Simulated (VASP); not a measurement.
# SiAs3 (P6_3/mmc) in VASP: single point with PBE

Aim: the single point of SiAs3 with PBE.

All numbers are computed with VASP 6.6.1; they aren't measurements. Logs are shortened: lines on timing, memory, paths and dates and some standing lists are left out, and cuts for length are marked.

**1. The cell of the first run**

The structure is hexagonal, space group P6_3/mmc (No. 194). The conventional cell has a = 7.880 Å, b = 7.880 Å, c = 4.523 Å, α = 90.00°, β = 90.00°, γ = 120.00°. Within 3.5 Å of Si (site symmetry -6m2) lie 6 As at 2.67 Å. As (site symmetry mm2) has 2 As at 2.45 Å and 2 Si at 2.67 Å within 3.2 Å.

**2. Single point, PBE**

The input, INCAR:

```
ALGO = Normal
EDIFF = 1E-6
ENCUT = 500
GGA = PE
GGA_COMPAT = F
ISIF = 2
ISMEAR = 0
LASPH = T
LCHARG = F
LREAL = F
LWAVE = F
NBANDS = 29
NELM = 120
PREC = Accurate
SIGMA = 0.1
```

The input, KPOINTS:

```
k-points
0
Gamma
  3 3 4
```

The input, POSCAR:

```
SiAs3
1.0
    7.8795663650      0.0000000000      0.0000000000
   -3.9397831826      6.8239046429      0.0000000000
    0.0000000000      0.0000000000      4.5230956998
Si As
2 6
Direct
    0.3333333333      0.6666666667      0.2500000000
    0.6666666667      0.3333333333      0.7500000000
    0.7703544880      0.5407089761      0.2500000000
    0.2296455120      0.7703544880      0.7500000000
    0.4592910239      0.2296455120      0.2500000000
    0.2296455120      0.4592910239      0.7500000000
    0.7703544880      0.2296455120      0.2500000000
    0.5407089761      0.7703544880      0.7500000000
```

Potentials or basis: VASP PAW PBE potentials, release 64 (Si, As).

Launch:

```bash
> cat potpaw_PBE.64/Si/POTCAR potpaw_PBE.64/As/POTCAR > POTCAR
> mpirun -np 1 vasp_std > vasp.out
```

OUTCAR:

```text
EDIFF = 1E-6
   ENCUT = 500
   GGA = PE
   ISIF = 2
   ISMEAR = 0
   LASPH = T
   LREAL = F
   NELM = 120
   PREC = Accurate

 ion  position               nearest neighbor table
   1  0.333  0.667  0.250-   4 2.67   4 2.67   8 2.67   8 2.67   6 2.67   6 2.67
   2  0.667  0.333  0.750-   7 2.67   7 2.67   5 2.67   5 2.67   3 2.67   3 2.67
   3  0.770  0.541  0.250-   5 2.45   7 2.45   2 2.67   2 2.67
   4  0.230  0.770  0.750-   8 2.45   6 2.45   1 2.67   1 2.67
   5  0.459  0.230  0.250-   3 2.45   7 2.45   2 2.67   2 2.67
   6  0.230  0.459  0.750-   8 2.45   4 2.45   1 2.67   1 2.67
   7  0.770  0.230  0.250-   5 2.45   3 2.45   2 2.67   2 2.67
   8  0.541  0.770  0.750-   6 2.45   4 2.45   1 2.67   1 2.67

  LATTYP: Found a hexagonal cell.
 ALAT       =     7.8795663650
 C/A-ratio  =     0.5740285049

  Lattice vectors:

 A1 = (   7.8795663650,   0.0000000000,   0.0000000000)
 A2 = (  -3.9397831826,   6.8239046429,   0.0000000000)
 A3 = (   0.0000000000,   0.0000000000,   4.5230956998)

Analysis of symmetry for initial positions (statically):
=====================================================================
 Subroutine PRICEL returns:
 Original cell was already a primitive cell.

 Routine SETGRP: Setting up the symmetry group for a
 hexagonal supercell.

 Subroutine GETGRP returns: Found 24 space group operations
 (whereof 12 operations were pure point group operations)
 out of a pool of 24 trial point group operations.

The static configuration has the point symmetry D_3d.
 The point group associated with its full space group is D_6h.

Analysis of symmetry for dynamics (positions and initial velocities):
=====================================================================
 Subroutine PRICEL returns:
 Original cell was already a primitive cell.

 Routine SETGRP: Setting up the symmetry group for a
 hexagonal supercell.

 Subroutine GETGRP returns: Found 24 space group operations
 (whereof 12 operations were pure point group operations)
 out of a pool of 24 trial point group operations.

The dynamic configuration has the point symmetry D_3d.
 The point group associated with its full space group is D_6h.

 Subroutine INISYM returns: Found 24 space group operations
 (whereof 12 operations are pure point group operations),
 and found     1 'primitive' translations

----------------------------------------------------------------------------------------

                                     Primitive cell

  volume of cell :     243.2042

  direct lattice vectors                    reciprocal lattice vectors
     7.879566365  0.000000000  0.000000000     0.126910537  0.073271833  0.000000000
    -3.939783183  6.823904643  0.000000000     0.000000000  0.146543666  0.000000000
     0.000000000  0.000000000  4.523095700     0.000000000  0.000000000  0.221087518

  length of vectors
     7.879566365  7.879566365  4.523095700     0.146543666  0.146543666  0.221087518

  position of ions in fractional coordinates (direct lattice)
     0.333333333  0.666666667  0.250000000
     0.666666667  0.333333333  0.750000000
     0.770354488  0.540708976  0.250000000
     0.229645512  0.770354488  0.750000000
     0.459291024  0.229645512  0.250000000
     0.229645512  0.459291024  0.750000000
     0.770354488  0.229645512  0.250000000
     0.540708976  0.770354488  0.750000000

  ion indices of the primitive-cell ions
   primitive index   ion index
                 1           1
                 2           2
                 3           3
                 4           4
                 5           5
                 6           6
                 7           7
                 8           8

----------------------------------------------------------------------------------------

 KPOINTS: k-points

Automatic generation of k-mesh.
 Grid dimensions read from file:
 generate k-points for:    3    3    4

 Generating k-lattice:

  Cartesian coordinates                     Fractional coordinates (reciprocal lattice)
     0.042303512  0.024423944  0.000000000     0.333333333  0.000000000  0.000000000
     0.000000000  0.048847889  0.000000000     0.000000000  0.333333333  0.000000000
     0.000000000  0.000000000  0.055271879     0.000000000  0.000000000  0.250000000

  Length of vectors
     0.048847889  0.048847889  0.055271879

  Shift w.r.t. Gamma in fractional coordinates (k-lattice)
     0.000000000  0.000000000  0.000000000

 Subroutine IBZKPT returns following result:
 ===========================================

 Found      9 irreducible k-points:

 Following reciprocal coordinates:
            Coordinates               Weight
  0.000000  0.000000  0.000000      1.000000
  0.333333  0.000000  0.000000      6.000000
  0.333333  0.333333  0.000000      2.000000
  0.000000  0.000000  0.250000      2.000000
  0.333333  0.000000  0.250000     12.000000
  0.333333  0.333333  0.250000      4.000000
  0.000000  0.000000  0.500000      1.000000
  0.333333  0.000000  0.500000      6.000000
  0.333333  0.333333  0.500000      2.000000
   k-points           NKPTS =      9   k-points in BZ     NKDIM =      9   number of bands    NBANDS=     29
   number of dos      NEDOS =    301   number of ions     NIONS =      8
   total plane-waves  NPLWV = 129600
   dimension x,y,z NGX =    60 NGY =   60 NGZ =   36
   dimension x,y,z NGXF=   120 NGYF=  120 NGZF=   72
   ions per type =               2   6
   NGX,Y,Z   is equivalent  to a cutoff of  12.66, 12.66, 13.23 a.u.
   NGXF,Y,Z  is equivalent  to a cutoff of  25.32, 25.32, 26.46 a.u.
 SYSTEM =  unknown system
   PREC   = accura    normal or accurate (medium, high low for compatibility)
   ISTART =      0    job   : 0-new  1-cont  2-samecut
   ICHARG =      2    charge: 1-file 2-atom 10-const
   ISPIN  =      1    spin polarized calculation?
   LNONCOLLINEAR =      F non collinear calculations
   LSORBIT =      F    spin-orbit coupling
   LASPH  =      T    aspherical Exc in radial PAW
   ENCUT  =  500.0 eV  36.75 Ry    6.06 a.u.  14.37 14.37  8.25*2*pi/ulx,y,z
   NELM   =    120;   NELMIN=  2; NELMDL= -5     # of ELM steps
   EDIFF  = 0.1E-05   stopping-criterion for ELM
   LREAL  =      F    real-space projection
   EDIFFG = 0.1E-04   stopping-criterion for IOM
   NSW    =      0    number of steps for IOM
   IBRION =     -1    ionic relax: 0-MD 1-quasi-New 2-CG
   NFREE  =      0    steps in history (QN), initial steepest desc. (CG)
   ISIF   =      2    stress and relaxation
   ISYM   =      2    0-nonsym 1-usesym 2-fastsym
   POTIM  = 0.5000    time-step for ionic-motion
   TEBEG  =    0.0;   TEEND  =   0.0 temperature during run
   PSTRESS=    0.0 pullay stress
   NELECT =      38.0000    total number of electrons
   NUPDOWN=      -1.0000    fix difference up-down
   EMIN   =  10.00;   EMAX   =-10.00  energy-range for DOS
   EFERMI =   0.00;   METHOD = LEGACY
   ISMEAR =     0;   SIGMA  =   0.10  broadening in eV -4-tet -1-fermi 0-gaus
   EFERMI_NEDOS =   21; number of points for ismear=-14 and -15
   IALGO  =     38    algorithm
   IMIX   =      4    mixing-type and parameters
     AMIX     =   0.40;   BMIX     =  1.00
     AMIX_MAG =   1.60;   BMIX_MAG =  1.00
  volume/ion in A,a.u.               =      30.40       205.15
  Fermi-wavevector in a.u.,A,eV,Ry     =   0.881750  1.666267 10.578310  0.777484
  Thomas-Fermi vector in A             =   2.002289
   LORBIT       =      0    0 simple, 1 ext, 2 COOP (PROOUT), +10 PAW based schemes
   GGA     = PE    functional components
   LHFCALC =     F    Hartree Fock is set to
   AEXX    =    0.0000 exact exchange contribution
   IVDW    =     0    specifies the selected vdW correction
   LEPSILON=     F    determine dielectric tensor
   LRPA    =     F    only Hartree local field effects (RPA)
 non-spin polarized calculation
 Gauss-broadening in eV      SIGMA  =   0.10
  energy-cutoff  :      500.00
  volume of cell :      243.20
 maximum number of plane-waves:      6203
 NGX is ok and might be reduce to    60

 number of electron      38.0000000 magnetization

 Free energy of the ion-electron system (eV)
  ---------------------------------------------------
  ext. energy  EPLUGINS =         0.00000000
  ---------------------------------------------------
  free energy    TOTEN  =       -35.98194417 eV

  energy without entropy =      -35.96999547  energy(sigma->0) =      -35.97596982

 E-fermi :   2.0520     XC(G=0):  -7.9260

 val. band max:        2.0131477681   @ k =   0.0000   0.0000   0.0000
 cond. band min:       2.0608447194   @ k =   0.0000   0.0000   0.0000
 fundamental gap:      0.0476969513
 Fermi energy:         2.0520301559

 k-point     1 :       0.0000    0.0000    0.0000
  band No.  band energies     occupation
      1     -12.0106      2.00000
      2     -11.6365      2.00000
      3      -7.2326      2.00000
      4      -7.2326      2.00000
      5      -7.1883      2.00000
      6      -7.1883      2.00000
[... 21 lines left out ...]
     28       6.2336      0.00000
     29       6.4359      0.00000

 k-point     2 :       0.3333    0.0000    0.0000
  band No.  band energies     occupation
      1     -11.9364      2.00000
      2     -11.7210      2.00000
      3      -7.4669      2.00000
      4      -7.4585      2.00000
      5      -6.9301      2.00000
      6      -6.9142      2.00000
[... 21 lines left out ...]
     28       5.8679      0.00000
     29       6.2130      0.00000

 k-point     3 :       0.3333    0.3333    0.0000
  band No.  band energies     occupation
      1     -11.8312      2.00000
      2     -11.8312      2.00000
      3      -7.6491      2.00000
      4      -7.1884      2.00000
      5      -7.1884      2.00000
      6      -6.7058      2.00000
[... 158 lines left out ...]
      5      -6.9595      2.00000
      6      -6.9595      2.00000
[... 21 lines left out ...]
     28       5.8135      0.00000
     29       6.3120      0.00000

 k-point     9 :       0.3333    0.3333    0.5000
  band No.  band energies     occupation
      1     -11.4410      2.00000
      2     -11.4410      2.00000
      3      -7.0334      2.00000
      4      -7.0334      2.00000
      5      -6.9865      2.00000
      6      -6.9865      2.00000
[... 21 lines left out ...]
     28       5.8114      0.00000
     29       6.5747      0.00000

------------------------ aborting loop because EDIFF is reached ----------------------------------------

  FORCE on cell =-STRESS in cart. coord.  units (eV):
  Direction    XX          YY          ZZ          XY          YZ          ZX
  --------------------------------------------------------------------------------------
  -------------------------------------------------------------------------------------
  Total        0.5168463      0.5168463      0.1513226     -0.0000000     -0.0000000      0.0000000
  in kB        3.4048732      3.4048732      0.9968808     -0.0000000     -0.0000000      0.0000000
  external PRESSURE =       2.6022091 kB  Pullay stress =       0.0000000 kB

 VOLUME and BASIS-vectors are now :
 -----------------------------------------------------------------------------
  energy-cutoff  :      500.00
  volume of cell :      243.20
      direct lattice vectors                 reciprocal lattice vectors
     7.879566365  0.000000000  0.000000000     0.126910537  0.073271833  0.000000000
    -3.939783183  6.823904643  0.000000000     0.000000000  0.146543666  0.000000000
     0.000000000  0.000000000  4.523095700     0.000000000  0.000000000  0.221087518

 POSITION                                       TOTAL-FORCE (eV/Angst)
 -----------------------------------------------------------------------------------
     -0.00000      4.54927      1.13077        -0.000000     -0.000000      0.000000
      3.93978      2.27463      3.39232        -0.000000     -0.000000      0.000000
      3.93978      3.68975      1.13077        -0.000000      0.088894     -0.000000
     -1.22552      5.25683      3.39232        -0.076984      0.044447      0.000000
      2.71426      1.56708      1.13077        -0.076984     -0.044447      0.000000
      0.00000      3.13416      3.39232         0.000000     -0.088894      0.000000
      5.16531      1.56708      1.13077         0.076984     -0.044447      0.000000
      1.22552      5.25683      3.39232         0.076984      0.044447      0.000000
 -----------------------------------------------------------------------------------
    total drift:                               -0.000000      0.000000     -0.000000

  FREE ENERGIE OF THE ION-ELECTRON SYSTEM (eV)
  ---------------------------------------------------
  free  energy   TOTEN  =       -35.9819441736 eV

  energy  without entropy=      -35.9699954679  energy(sigma->0) =      -35.97596982
```

It took 2.2 min on 1 thread of Intel Xeon (Emerald Rapids), shared host; peak memory 0.33 GiB.

Results:

* Free energy: -35.9819 eV
* Pressure: 0.3 GPa
* Largest force: 0.089 eV/Å
* Band gap on the k mesh: zero (bands 19 and 20 overlap by 3.29 eV)

Forces on the atoms (eV/Å):
```
Si   0.000  0.000  0.000
Si   0.000  0.000  0.000
As   0.000  0.089  0.000
As  -0.077  0.044  0.000
As  -0.077 -0.044  0.000
As   0.000 -0.089  0.000
As   0.077 -0.044  0.000
As   0.077  0.044  0.000
```

Stress tensor (GPa, compression positive):
```
0.34 0.00 0.00
0.00 0.34 0.00
0.00 0.00 0.10
```

Caveat: this functional lacks dispersion, which binds layers or chains, so the pressure and a relaxed spacing across them are unreliable.

The gap in the log of VASP goes by the Fermi energy; the results here count the filled bands.